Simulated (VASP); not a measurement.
# Si2W (P6_222) in VASP: relaxation of cell and atoms with PBE

Aim: the relaxation of cell and atoms of Si2W with PBE.

Everything below comes from runs of VASP 6.6.1. Logs are shortened: lines on timing, memory, paths and dates and some standing lists are left out, and cuts for length are marked.

### 1 The cell of the first run

Symmetry: P6_222, No. 180, hexagonal system. Conventional cell: a = 4.617 Å, b = 4.617 Å, c = 6.653 Å, α = 90.00°, β = 90.00°, γ = 120.00°. Within 3.4 Å of Si (site symmetry 2) lie 9 Si at 2.57 to 3.23 Å and 5 W at 2.59 to 2.69 Å. W (site symmetry 222) has 10 Si at 2.59 to 2.69 Å and 4 W at 3.20 Å within 3.4 Å.

### 2 Relaxation of cell and atoms, PBE

INCAR

```
PREC     = Accurate       # precision mode
ENCUT    = 500            # plane-wave cutoff, eV
EDIFF    = 1E-7           # SCF threshold, eV
ISMEAR   = 0              # smearing method
SIGMA    = 0.1            # smearing width, eV
LREAL    = False          # projectors in reciprocal space
LASPH    = True           # aspherical terms in the spheres
NELM     = 120            # most SCF steps
ALGO     = Normal         # electronic algorithm
ISIF     = 3              # what is computed and relaxed
LWAVE    = False          # write WAVECAR
LCHARG   = False          # write CHGCAR
GGA      = PE             # functional
IBRION   = 2              # ionic algorithm
NSW      = 100            # ionic steps
EDIFFG   = -0.01          # ionic threshold
GGA_COMPAT= False        
NELMIN   = 4
```

KPOINTS

```
Automatic mesh
0
Gamma
  12 12 6
```

POSCAR

```
Si2W
1.0
    4.6168523821      0.0000000000      0.0000000000
   -2.3084261911      3.9983114484      0.0000000000
    0.0000000000      0.0000000000      6.6532220000
Si W
6 3
Direct
    0.8363740000      0.6727480000      0.5000000000
    0.1636260000      0.8363740000      0.8333333300
    0.6727480000      0.8363740000      0.1666666700
    0.1636260000      0.3272520000      0.5000000000
    0.8363740000      0.1636260000      0.8333333300
    0.3272520000      0.1636260000      0.1666666700
    0.0000000000      0.5000000000      0.1666666700
    0.5000000000      0.5000000000      0.8333333300
    0.5000000000      0.0000000000      0.5000000000
```

Potentials or basis: VASP PAW PBE potentials, release 64 (Si, W_sv).

The run is started by

```console
> cat potpaw_PBE.64/Si/POTCAR potpaw_PBE.64/W_sv/POTCAR > POTCAR
> mpirun -np 1 vasp_std > vasp.out
```

OUTCAR:

```text
PREC = Accurate
   ENCUT = 500
   EDIFF = 1E-7
   ISMEAR = 0
   LREAL = False
   LASPH = True
   NELM = 120
   ISIF = 3
   GGA = PE
   IBRION = 2
   NSW = 100
   EDIFFG = -0.01
   NELMIN = 4

 ion  position               nearest neighbor table
   1  0.836  0.673  0.500-   2 2.57   3 2.57   8 2.59   7 2.59   4 2.62   9 2.65   9 2.65   9 2.69
                             4 2.69   4 2.69
   2  0.164  0.836  0.833-   1 2.57   6 2.57   9 2.59   7 2.59   5 2.62   8 2.65   8 2.65   8 2.69
                             5 2.69   5 2.69
   3  0.673  0.836  0.167-   1 2.57   5 2.57   9 2.59   8 2.59   6 2.62   7 2.65   7 2.65   7 2.69
                             6 2.69   6 2.69
   4  0.164  0.327  0.500-   5 2.57   6 2.57   8 2.59   7 2.59   1 2.62   9 2.65   9 2.65   9 2.69
                             1 2.69   1 2.69
   5  0.836  0.164  0.833-   4 2.57   3 2.57   9 2.59   7 2.59   2 2.62   8 2.65   8 2.65   8 2.69
                             2 2.69   2 2.69
   6  0.327  0.164  0.167-   4 2.57   2 2.57   9 2.59   8 2.59   3 2.62   7 2.65   7 2.65   7 2.69
                             3 2.69   3 2.69
   7  0.000  0.500  0.167-   1 2.59   4 2.59   2 2.59   5 2.59   6 2.65   3 2.65   6 2.65   3 2.65
                             3 2.69   6 2.69   9 3.20   9 3.20   8 3.20   8 3.20
   8  0.500  0.500  0.833-   1 2.59   4 2.59   3 2.59   6 2.59   2 2.65   5 2.65   2 2.65   5 2.65
                             5 2.69   2 2.69   9 3.20   9 3.20   7 3.20   7 3.20
   9  0.500  0.000  0.500-   2 2.59   5 2.59   3 2.59   6 2.59   4 2.65   1 2.65   4 2.65   1 2.65
                             4 2.69   1 2.69   7 3.20   7 3.20   8 3.20   8 3.20

  LATTYP: Found a hexagonal cell.
 ALAT       =     4.6168523821
 C/A-ratio  =     1.4410731488

  Lattice vectors:

 A1 = (   4.6168523821,   0.0000000000,   0.0000000000)
 A2 = (  -2.3084261911,   3.9983114484,   0.0000000000)
 A3 = (   0.0000000000,   0.0000000000,   6.6532220000)

Analysis of symmetry for initial positions (statically):
=====================================================================
 Subroutine PRICEL returns:
 Original cell was already a primitive cell.

 Routine SETGRP: Setting up the symmetry group for a
 hexagonal supercell.

 Subroutine GETGRP returns: Found 12 space group operations
 (whereof  4 operations were pure point group operations)
 out of a pool of 24 trial point group operations.

The static configuration has the point symmetry D_2 .
 The point group associated with its full space group is D_6 .

Analysis of symmetry for dynamics (positions and initial velocities):
=====================================================================
 Subroutine PRICEL returns:
 Original cell was already a primitive cell.

 Routine SETGRP: Setting up the symmetry group for a
 hexagonal supercell.

 Subroutine GETGRP returns: Found 12 space group operations
 (whereof  4 operations were pure point group operations)
 out of a pool of 24 trial point group operations.

The dynamic configuration has the point symmetry D_2 .
 The point group associated with its full space group is D_6 .

 Subroutine INISYM returns: Found 12 space group operations
 (whereof  4 operations are pure point group operations),
 and found     1 'primitive' translations

----------------------------------------------------------------------------------------

                                     Primitive cell

  volume of cell :     122.8159

  direct lattice vectors                    reciprocal lattice vectors
     4.616852382  0.000000000  0.000000000     0.216597785  0.125052790  0.000000000
    -2.308426191  3.998311448  0.000000000     0.000000000  0.250105579  0.000000000
     0.000000000  0.000000000  6.653222000     0.000000000  0.000000000  0.150303116

  length of vectors
     4.616852382  4.616852382  6.653222000     0.250105579  0.250105579  0.150303116

  position of ions in fractional coordinates (direct lattice)
     0.836374000  0.672748000  0.500000000
     0.163626000  0.836374000  0.833333330
     0.672748000  0.836374000  0.166666670
     0.163626000  0.327252000  0.500000000
     0.836374000  0.163626000  0.833333330
     0.327252000  0.163626000  0.166666670
     0.000000000  0.500000000  0.166666670
     0.500000000  0.500000000  0.833333330
     0.500000000  0.000000000  0.500000000

  ion indices of the primitive-cell ions
   primitive index   ion index
                 1           1
                 2           2
                 3           3
                 4           4
                 5           5
                 6           6
                 7           7
                 8           8
                 9           9

----------------------------------------------------------------------------------------

 KPOINTS: Automatic mesh

Automatic generation of k-mesh.
 Grid dimensions read from file:
 generate k-points for:   12   12    6

 Generating k-lattice:

  Cartesian coordinates                     Fractional coordinates (reciprocal lattice)
     0.018049815  0.010421066  0.000000000     0.083333333  0.000000000  0.000000000
     0.000000000  0.020842132  0.000000000     0.000000000  0.083333333  0.000000000
     0.000000000  0.000000000  0.025050519     0.000000000  0.000000000  0.166666667

  Length of vectors
     0.020842132  0.020842132  0.025050519

  Shift w.r.t. Gamma in fractional coordinates (k-lattice)
     0.000000000  0.000000000  0.000000000

 Subroutine IBZKPT returns following result:
 ===========================================

 Found     76 irreducible k-points:

 Following reciprocal coordinates:
            Coordinates               Weight
  0.000000  0.000000  0.000000      1.000000
  0.083333  0.000000  0.000000      6.000000
  0.166667  0.000000  0.000000      6.000000
  0.250000  0.000000  0.000000      6.000000
  0.333333  0.000000  0.000000      6.000000
  0.416667  0.000000  0.000000      6.000000
[... 16 lines left out ...]
  0.250000  0.000000  0.166667     12.000000
  0.333333  0.000000  0.166667     12.000000
 [... further k-points ...]
   k-points           NKPTS =     76   k-points in BZ     NKDIM =     76   number of bands    NBANDS=     39
   number of dos      NEDOS =    301   number of ions     NIONS =      9
   total plane-waves  NPLWV =  64800
   dimension x,y,z NGX =    36 NGY =   36 NGZ =   50
   dimension x,y,z NGXF=    72 NGYF=   72 NGZF=  100
   ions per type =               6   3
   NGX,Y,Z   is equivalent  to a cutoff of  12.96, 12.96, 12.49 a.u.
   NGXF,Y,Z  is equivalent  to a cutoff of  25.93, 25.93, 24.99 a.u.
 SYSTEM =  unknown system
   PREC   = accura    normal or accurate (medium, high low for compatibility)
   ISTART =      0    job   : 0-new  1-cont  2-samecut
   ICHARG =      2    charge: 1-file 2-atom 10-const
   ISPIN  =      1    spin polarized calculation?
   LNONCOLLINEAR =      F non collinear calculations
   LSORBIT =      F    spin-orbit coupling
   LASPH  =      T    aspherical Exc in radial PAW
   ENCUT  =  500.0 eV  36.75 Ry    6.06 a.u.   8.42  8.42 12.13*2*pi/ulx,y,z
   NELM   =    120;   NELMIN=  4; NELMDL= -5     # of ELM steps
   EDIFF  = 0.1E-06   stopping-criterion for ELM
   LREAL  =      F    real-space projection
   EDIFFG = -.1E-01   stopping-criterion for IOM
   NSW    =    100    number of steps for IOM
   IBRION =      2    ionic relax: 0-MD 1-quasi-New 2-CG
   NFREE  =      1    steps in history (QN), initial steepest desc. (CG)
   ISIF   =      3    stress and relaxation
   ISYM   =      2    0-nonsym 1-usesym 2-fastsym
   POTIM  = 0.5000    time-step for ionic-motion
   TEBEG  =    0.0;   TEEND  =   0.0 temperature during run
   PSTRESS=    0.0 pullay stress
   NELECT =      66.0000    total number of electrons
   NUPDOWN=      -1.0000    fix difference up-down
   EMIN   =  10.00;   EMAX   =-10.00  energy-range for DOS
   EFERMI =   0.00;   METHOD = LEGACY
   ISMEAR =     0;   SIGMA  =   0.10  broadening in eV -4-tet -1-fermi 0-gaus
   EFERMI_NEDOS =   21; number of points for ismear=-14 and -15
   IALGO  =     38    algorithm
   IMIX   =      4    mixing-type and parameters
     AMIX     =   0.40;   BMIX     =  1.00
     AMIX_MAG =   1.60;   BMIX_MAG =  1.00
  volume/ion in A,a.u.               =      13.65        92.09
  Fermi-wavevector in a.u.,A,eV,Ry     =   1.330979  2.515186 24.102797  1.771506
  Thomas-Fermi vector in A             =   2.460025
   LORBIT       =      0    0 simple, 1 ext, 2 COOP (PROOUT), +10 PAW based schemes
   GGA     = PE    functional components
   LHFCALC =     F    Hartree Fock is set to
   AEXX    =    0.0000 exact exchange contribution
   IVDW    =     0    specifies the selected vdW correction
   LEPSILON=     F    determine dielectric tensor
   LRPA    =     F    only Hartree local field effects (RPA)
 conjugate gradient relaxation of ions
 non-spin polarized calculation
 Gauss-broadening in eV      SIGMA  =   0.10
  energy-cutoff  :      500.00
  volume of cell :      122.82
 maximum number of plane-waves:      3162
 NGX is ok and might be reduce to    36

--------------------------------------- Ionic step        1  -------------------------------------------

 number of electron      66.0000007 magnetization

 Free energy of the ion-electron system (eV)
  ---------------------------------------------------
  ext. energy  EPLUGINS =         0.00000000
  ---------------------------------------------------
  free energy    TOTEN  =       -73.83352031 eV

  energy without entropy =      -73.83267610  energy(sigma->0) =      -73.83309820

------------------------ aborting loop because EDIFF is reached ----------------------------------------

  FORCE on cell =-STRESS in cart. coord.  units (eV):
  Direction    XX          YY          ZZ          XY          YZ          ZX
  --------------------------------------------------------------------------------------
  -------------------------------------------------------------------------------------
  Total       -0.2795817     -0.2795817     -0.4156062      0.0000000      0.0000000     -0.0000000
  in kB       -3.6472433     -3.6472433     -5.4217316      0.0000000      0.0000000     -0.0000000
  external PRESSURE =      -4.2387394 kB  Pullay stress =       0.0000000 kB
[... 71 lines left out ...]
  energy  without entropy=      -73.8321380425  energy(sigma->0) =      -73.83254755

--------------------------------------- Ionic step        3  -------------------------------------------

 number of electron      66.0000007 magnetization

 Free energy of the ion-electron system (eV)
  ---------------------------------------------------
  ext. energy  EPLUGINS =         0.00000000
  ---------------------------------------------------
  free energy    TOTEN  =       -73.83386922 eV

  energy without entropy =      -73.83303515  energy(sigma->0) =      -73.83345219

 E-fermi :  12.4169     XC(G=0): -12.4777

 val. band max:       12.4085282979   @ k =   0.5000   0.0000   0.5000
 cond. band min:      12.4220190759   @ k =   0.5000   0.0000   0.0000
 fundamental gap:      0.0134907780
 Fermi energy:        12.4169059765

 k-point     1 :       0.0000    0.0000    0.0000
  band No.  band energies     occupation
      1     -61.9505      2.00000
      2     -61.9386      2.00000
      3     -61.9386      2.00000
      4     -26.3159      2.00000
      5     -26.3117      2.00000
      6     -26.3117      2.00000
[... 997 lines left out ...]
     38      13.8888      0.00000
     39      14.4934      0.00000

 [... further k-points ...]

------------------------ aborting loop because EDIFF is reached ----------------------------------------

  FORCE on cell =-STRESS in cart. coord.  units (eV):
  Direction    XX          YY          ZZ          XY          YZ          ZX
  --------------------------------------------------------------------------------------
  -------------------------------------------------------------------------------------
  Total        0.0315730      0.0315730     -0.0224429     -0.0000000      0.0000000     -0.0000000
  in kB        0.4127114      0.4127114     -0.2933660     -0.0000000      0.0000000     -0.0000000
  external PRESSURE =       0.1773523 kB  Pullay stress =       0.0000000 kB
[... 24 lines left out ...]
  FREE ENERGIE OF THE ION-ELECTRON SYSTEM (eV)
  ---------------------------------------------------
  free  energy   TOTEN  =       -73.8338692237 eV

  energy  without entropy=      -73.8330351531  energy(sigma->0) =      -73.83345219

 reached required accuracy - stopping structural energy minimisation
```

It took 12 min on 1 thread of Intel Xeon 8259CL, shared host; peak memory 0.43 GiB.

What came out:

| Quantity | Value |
| --- | --- |
| Free energy | -73.8339 eV |
| Relaxed volume | 13.62 Å³/atom |
| Relaxed cell | a = 4.614 Å, b = 4.614 Å, c = 6.648 Å, α = 90.00°, β = 90.00°, γ = 120.00° |
| Space group after relaxing (to 0.1 Å) | P6_222 (No. 180) |
| Energy gained by relaxing | 0.0 meV/atom |
| Ionic steps | 3 |
| Pressure after relaxing | 0.0 GPa |
| Band gap on the k mesh | 0.01 eV (least direct gap 0.64 eV) |

The path:
```tsv
step	energy change (eV)	largest force (eV/Å)	pressure (GPa)	volume (Å³)
1	0.0000	0.0022	-0.42	122.82
2	0.0006	0.0041	0.74	122.18
3	-0.0003	0.0002	0.02	122.57
```

Final structure:
```cif
data_structure
_symmetry_space_group_name_H-M 'P 1'
_symmetry_Int_Tables_number 1
_cell_length_a 4.6142
_cell_length_b 4.6142
_cell_length_c 6.6475
_cell_angle_alpha 90.000
_cell_angle_beta 90.000
_cell_angle_gamma 120.000
_cell_volume 122.57
loop_
_atom_site_label
_atom_site_type_symbol
_atom_site_fract_x
_atom_site_fract_y
_atom_site_fract_z
_atom_site_occupancy
Si1 Si 0.83637 0.67274 0.50000 1
Si2 Si 0.16363 0.83637 0.83333 1
Si3 Si 0.67274 0.83637 0.16667 1
Si4 Si 0.16363 0.32726 0.50000 1
Si5 Si 0.83637 0.16363 0.83333 1
Si6 Si 0.32726 0.16363 0.16667 1
W1 W 0.00000 0.50000 0.16667 1
W2 W 0.50000 0.50000 0.83333 1
W3 W 0.50000 0.00000 0.50000 1
```

Levels at points of the mesh, in eV from the valence-band top:
```csv
k point,band 30,band 31,band 32,band 33,band 34,band 35,band 36,band 37
"(0.00, 0.00, 0.00)",-3.39,-3.05,-2.60,-0.95,2.20,2.20,2.26,2.30
"(0.50, 0.00, 0.00)",-2.29,-1.66,-1.19,-0.66,0.01,0.79,0.88,0.95
"(0.00, 0.00, 0.50)",-2.75,-2.63,-0.74,-0.74,1.75,1.98,1.98,2.23
"(0.50, 0.00, 0.50)",-2.98,-2.10,-1.28,0.00,0.64,1.03,1.23,1.43
```

Caveat: spin-orbit coupling is left out, which moves the levels of the heavy elements. A k mesh can miss the band edges.
